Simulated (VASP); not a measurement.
# W (Fm-3m) in VASP: notebook

Runs on W. Level: PBEsol. Tasks: single point.

All numbers are computed with VASP 6.6.1; they aren't measurements. Logs are shortened: lines on timing, memory, paths and dates and some standing lists are left out, and cuts for length are marked.

## Step 1: The cell of the first run

It takes space group Fm-3m (No. 225, cubic). The conventional cell has a = 3.938 Å, b = 3.938 Å, c = 3.938 Å, α = 90.00°, β = 90.00°, γ = 90.00°. W (site symmetry m-3m) has 12 W at 2.78 Å within 3.7 Å.

This isn't the form of W at room conditions, which is bcc.

## Step 2: Single point, PBEsol (strain -0.030 along x and y, -0.030 along z)

File INCAR:

```
SYSTEM = W
  PREC = Accurate
  ENCUT = 520
  EDIFF = 1E-7
  ISMEAR = 0
  SIGMA = 0.15
  LREAL = .False.
  LASPH = .True.
  NELM = 60
  ALGO = Fast
  ISIF = 2
  LWAVE = .False.
  LCHARG = .False.
  GGA = PS
  NBANDS = 13
```

File KPOINTS:

```
regular mesh
0
Gamma
  20 20 20
  0 0 0
```

File POSCAR:

```
W
1.0
    0.0000000000      1.9691000000      1.9691000000
    1.9691000000      0.0000000000      1.9691000000
    1.9691000000      1.9691000000      0.0000000000
W
1
Direct
    0.0000000000      0.0000000000      0.0000000000
```

Potentials or basis: VASP PAW PBE potentials, release 64 (W_sv).

Started as:

```
$ cat potpaw_PBE.64/W_sv/POTCAR > POTCAR
$ mpirun -np 1 vasp_std > vasp.out
```

OUTCAR:

```text
SYSTEM = W
   PREC = Accurate
   ENCUT = 520
   EDIFF = 1E-7
   ISMEAR = 0
   LREAL = .False.
   LASPH = .True.
   NELM = 60
   ISIF = 2
   GGA = PS

 ion  position               nearest neighbor table
   1  0.000  0.000  0.000-

  LATTYP: Found a face centered cubic cell.
 ALAT       =     3.9382000000

  Lattice vectors:

 A1 = (   0.0000000000,   1.9691000000,   1.9691000000)
 A2 = (   1.9691000000,   0.0000000000,   1.9691000000)
 A3 = (   1.9691000000,   1.9691000000,   0.0000000000)

Analysis of symmetry for initial positions (statically):
=====================================================================
 Subroutine PRICEL returns:
 Original cell was already a primitive cell.

 Routine SETGRP: Setting up the symmetry group for a
 face centered cubic supercell.

 Subroutine GETGRP returns: Found 48 space group operations
 (whereof 48 operations were pure point group operations)
 out of a pool of 48 trial point group operations.

The static configuration has the point symmetry O_h .

Analysis of symmetry for dynamics (positions and initial velocities):
=====================================================================
 Subroutine PRICEL returns:
 Original cell was already a primitive cell.

 Routine SETGRP: Setting up the symmetry group for a
 face centered cubic supercell.

 Subroutine GETGRP returns: Found 48 space group operations
 (whereof 48 operations were pure point group operations)
 out of a pool of 48 trial point group operations.

The dynamic configuration has the point symmetry O_h .

 Subroutine INISYM returns: Found 48 space group operations
 (whereof 48 operations are pure point group operations),
 and found     1 'primitive' translations

----------------------------------------------------------------------------------------

                                     Primitive cell

  volume of cell :      15.2698

  direct lattice vectors                    reciprocal lattice vectors
     0.000000000  1.969100000  1.969100000    -0.253923112  0.253923112  0.253923112
     1.969100000  0.000000000  1.969100000     0.253923112 -0.253923112  0.253923112
     1.969100000  1.969100000  0.000000000     0.253923112  0.253923112 -0.253923112

  length of vectors
     2.784727926  2.784727926  2.784727926     0.439807731  0.439807731  0.439807731

[... 79 lines left out ...]
   LREAL  =      F    real-space projection
   EDIFFG = 0.1E-05   stopping-criterion for IOM
   NSW    =      0    number of steps for IOM
   IBRION =     -1    ionic relax: 0-MD 1-quasi-New 2-CG
   NFREE  =      0    steps in history (QN), initial steepest desc. (CG)
   ISIF   =      2    stress and relaxation
   ISYM   =      2    0-nonsym 1-usesym 2-fastsym
   POTIM  = 0.5000    time-step for ionic-motion
   TEBEG  =    0.0;   TEEND  =   0.0 temperature during run
   PSTRESS=    0.0 pullay stress
   NELECT =      14.0000    total number of electrons
   NUPDOWN=      -1.0000    fix difference up-down
   EMIN   =  10.00;   EMAX   =-10.00  energy-range for DOS
   EFERMI =   0.00;   METHOD = LEGACY
   ISMEAR =     0;   SIGMA  =   0.15  broadening in eV -4-tet -1-fermi 0-gaus
   EFERMI_NEDOS =   21; number of points for ismear=-14 and -15
   IALGO  =     68    algorithm
   IMIX   =      4    mixing-type and parameters
     AMIX     =   0.40;   BMIX     =  1.00
     AMIX_MAG =   1.60;   BMIX_MAG =  1.00
  volume/ion in A,a.u.               =      15.27       103.05
  Fermi-wavevector in a.u.,A,eV,Ry     =   1.590400  3.005420 34.414204  2.529373
  Thomas-Fermi vector in A             =   2.689101
   LORBIT       =      0    0 simple, 1 ext, 2 COOP (PROOUT), +10 PAW based schemes
   GGA     = PS    functional components
   LHFCALC =     F    Hartree Fock is set to
   AEXX    =    0.0000 exact exchange contribution
   IVDW    =     0    specifies the selected vdW correction
   LEPSILON=     F    determine dielectric tensor
   LRPA    =     F    only Hartree local field effects (RPA)
 non-spin polarized calculation
 RMM-DIIS sequential band-by-band and
 Gauss-broadening in eV      SIGMA  =   0.15
  energy-cutoff  :      520.00
  volume of cell :       15.27
 maximum number of plane-waves:       424
 NGX is ok and might be reduce to    24

 number of electron      13.9999999 magnetization

 Free energy of the ion-electron system (eV)
  ---------------------------------------------------
  ext. energy  EPLUGINS =         0.00000000
  ---------------------------------------------------
  free energy    TOTEN  =       -13.27989650 eV

  energy without entropy =      -13.26637429  energy(sigma->0) =      -13.27313540

 E-fermi :  11.3282     XC(G=0): -13.9624

 val. band max:       11.3204526774   @ k =   0.5000   0.1500   0.0000
 cond. band min:      11.3346237457   @ k =  -0.4500   0.1500   0.0500
 fundamental gap:      0.0141710683
 Fermi energy:        11.3281814842

 k-point     1 :       0.0000    0.0000    0.0000
  band No.  band energies     occupation
      1     -62.1582      2.00000
      2     -25.6794      2.00000
      3     -25.6794      2.00000
      4     -25.6794      2.00000
      5       1.9546      2.00000
      6      10.6760      2.00000
      7      10.6760      2.00000
      8      10.6760      2.00000
      9      14.1316      0.00000
     10      14.1316      0.00000
     11      24.2422      0.00000
     12      29.7879      0.00000
     13      29.7879      0.00000
[... 354 lines left out ...]
  band No.  band energies     occupation
      1     -62.0331      2.00000
      2     -26.9112      2.00000
      3     -25.8826      2.00000
      4     -25.8325      2.00000
      5       5.3347      2.00000
      6      10.5144      2.00000
      7      10.6565      2.00000
      8      10.7547      2.00000
      9      15.3223      0.00000
     10      16.3155      0.00000
     11      23.3086      0.00000
     12      26.8565      0.00000
     13      32.3650      0.00000

 [... further k-points ...]
[... 5 lines left out ...]
  --------------------------------------------------------------------------------------
  -------------------------------------------------------------------------------------
  Total        1.4917445      1.4917445      1.4917445      0.0000000     -0.0000000      0.0000000
  in kB      156.5206750    156.5206750    156.5206750      0.0000000     -0.0000000      0.0000000
  external PRESSURE =     156.5206750 kB  Pullay stress =       0.0000000 kB

 VOLUME and BASIS-vectors are now :
 -----------------------------------------------------------------------------
  energy-cutoff  :      520.00
  volume of cell :       15.27
      direct lattice vectors                 reciprocal lattice vectors
     0.000000000  1.969100000  1.969100000    -0.253923112  0.253923112  0.253923112
     1.969100000  0.000000000  1.969100000     0.253923112 -0.253923112  0.253923112
     1.969100000  1.969100000  0.000000000     0.253923112  0.253923112 -0.253923112

 POSITION                                       TOTAL-FORCE (eV/Angst)
 -----------------------------------------------------------------------------------
      0.00000      0.00000      0.00000        -0.000000      0.000000     -0.000000
 -----------------------------------------------------------------------------------
    total drift:                               -0.000000      0.000000     -0.000000

  FREE ENERGIE OF THE ION-ELECTRON SYSTEM (eV)
  ---------------------------------------------------
  free  energy   TOTEN  =       -13.2798965026 eV

  energy  without entropy=      -13.2663742941  energy(sigma->0) =      -13.27313540
```

OSZICAR:

```text
N       E                     dE             d eps       ncg     rms          rms(c)
DAV:   1     0.835247762046E+02    0.83525E+02   -0.74414E+03  6695   0.123E+03
DAV:   2    -0.123008557466E+02   -0.95826E+02   -0.92190E+02  7316   0.317E+02
DAV:   3    -0.138938537501E+02   -0.15930E+01   -0.15842E+01  7356   0.394E+01
DAV:   4    -0.139000108140E+02   -0.61571E-02   -0.61566E-02  7461   0.270E+00
DAV:   5    -0.139000590134E+02   -0.48199E-04   -0.48201E-04  7531   0.225E-01    0.225E+01
RMM:   6    -0.134135345278E+02    0.48652E+00   -0.36183E-01  7220   0.558E+00    0.965E+00
RMM:   7    -0.132835589686E+02    0.12998E+00   -0.25548E-01  7287   0.468E+00    0.549E-01
RMM:   8    -0.132799487138E+02    0.36103E-02   -0.10384E-02  8203   0.114E+00    0.215E-01
RMM:   9    -0.132798890164E+02    0.59697E-04   -0.14686E-03  8075   0.469E-01    0.234E-02
RMM:  10    -0.132799014822E+02   -0.12466E-04   -0.17959E-04  8680   0.168E-01    0.130E-02
RMM:  11    -0.132798951503E+02    0.63318E-05   -0.56268E-05  8378   0.898E-02    0.694E-03
RMM:  12    -0.132798963912E+02   -0.12408E-05   -0.12508E-05  8644   0.422E-02    0.151E-03
RMM:  13    -0.132798963886E+02    0.25289E-08   -0.23112E-06  7502   0.177E-02    0.360E-03
RMM:  14    -0.132798964890E+02   -0.10040E-06   -0.73121E-07  6295   0.927E-03    0.952E-04
RMM:  15    -0.132798965026E+02   -0.13521E-07   -0.11230E-07  4987   0.367E-03
   1 F= -.13279897E+02 E0= -.13273135E+02  d E =-.135222E-01
```

Run time: 48 s. Hardware: 1 thread of Intel Xeon Platinum 8259CL at 2.50GHz (Skylake/Cascade Lake), shared host; peak memory 0.18 GiB.

What came out:

* Free energy: -13.2799 eV
* Pressure: 15.7 GPa
* Band gap on the k mesh: zero (bands 7 and 8 overlap by 4.17 eV)

Levels at points of the mesh, in eV from the Fermi level:
```
           k point  band 5  band 6  band 7  band 8  band 9  band 10
(0.00, 0.00, 0.00)   -9.37   -0.65   -0.65   -0.65    2.80     2.80
(0.50, 0.00, 0.00)   -6.01   -0.92   -0.92    0.90    5.58     5.58
(0.50, 0.50, 0.00)   -6.02   -4.99    3.51    5.54    6.41     6.41
```

Caveat: the cell differs from its parent crystal (strain -0.030 along x and y, -0.030 along z); the cell stands under pressure; the PAW data sets were made with another functional, which shifts forces and pressure a little; spin-orbit coupling is left out, which moves the levels of the heavy elements.

## Step 3: Single point, PBEsol (strain +0.015 along x and y, +0.015 along z)

File INCAR:

```
SYSTEM = W
PREC     = Accurate       ! precision mode
ENCUT    = 520            ! plane-wave cutoff, eV
EDIFF    = 1E-6           ! SCF threshold, eV
ISMEAR   = 0              ! smearing method
SIGMA    = 0.15           ! smearing width, eV
LREAL    = .False.        ! projectors in reciprocal space
LASPH    = .True.         ! aspherical terms in the spheres
NELM     = 80             ! most SCF steps
ALGO     = Normal         ! electronic algorithm
ISIF     = 2              ! what is computed and relaxed
LWAVE    = .False.        ! write WAVECAR
LCHARG   = .True.         ! write CHGCAR
GGA      = PS             ! functional
LELF     = .True.         ! ELF
LVHAR    = .True.       
NBANDS   = 13             ! bands
```

KPOINTS is that of step 2.

File POSCAR:

```
W
1.0
    0.0000000000      2.0604500000      2.0604500000
    2.0604500000      0.0000000000      2.0604500000
    2.0604500000      2.0604500000      0.0000000000
W
1
Direct
    0.0000000000      0.0000000000      0.0000000000
```

Potentials or basis: VASP PAW PBE potentials, release 64 (W_sv).

Started as:

```
$ cat potpaw_PBE.64/W_sv/POTCAR > POTCAR
$ mpirun -np 1 vasp_std > vasp.out
```

Run time: 35 s. Hardware: 1 thread of Intel Xeon Platinum 8259CL at 2.50GHz (Skylake/Cascade Lake), shared host; peak memory 0.18 GiB.

The run converged. Its results:

```
Free energy            : -13.2045 eV
Pressure               : -22.3 GPa
Band gap on the k mesh : zero (bands 7 and 8 overlap by 3.23 eV)
```

Levels at points of the mesh, in eV from the Fermi level:
```csv
k point,band 5,band 6,band 7,band 8,band 9,band 10
"(0.00, 0.00, 0.00)",-8.67,-0.49,-0.49,-0.49,2.35,2.35
"(0.50, 0.00, 0.00)",-5.27,-0.69,-0.69,0.49,4.61,4.61
"(0.50, 0.50, 0.00)",-5.06,-4.13,2.74,4.56,5.28,5.28
```

Caveat: the cell differs from its parent crystal (strain +0.015 along x and y, +0.015 along z); the cell stands under tension; the PAW data sets were made with another functional, which shifts forces and pressure a little; spin-orbit coupling is left out, which moves the levels of the heavy elements.
